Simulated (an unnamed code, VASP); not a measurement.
## Two plane-wave programs on NiO

```
Ni O
1.0
     4.19006    2.09503    2.09503
     2.09503    4.19006    2.09503
     2.09503    2.09503    4.19006
Ni O
2 2
Cartesian
  0.0000 0.0000 0.0000
  4.1901 4.1901 4.1901
  2.0950 2.0950 2.0950
  6.2851 6.2851 6.2851
```

Alike in both runs: task single point; functional PBE; k mesh 8 × 8 × 8; occupations fermi-dirac, width 0.05 eV; collinear spin; Hubbard terms Ni d U = 6.2 eV.

|  | VASP | unnamed code |
| --- | --- | --- |
| version | VASP 6.6.1 | unnamed code |
| potentials or method | VASP PAW PBE potentials, release 64 (Ni_sv_GW, O) | PAW, plane waves, scalar-relativistic |
| plane-wave cutoff (eV) | 700 | 420 |
| valence electrons in the cell | 48 | 48 |

VASP gave:

* pressure (GPa): 8.6
* net moment per atom (μB): 1.00
* size of the moment on the site where the two differ most (μB): 1.79

Problem. What did the unnamed code give for the same quantities?

Solution. Pressure (GPa): 11.3; net moment per atom (μB): 1.00; size of the moment on the site where the two differ most (μB): 1.72.

Site moments also hang on the region over which each program counts them. The programs project onto different local orbitals, so the same U acts differently, and such runs can settle in different states.
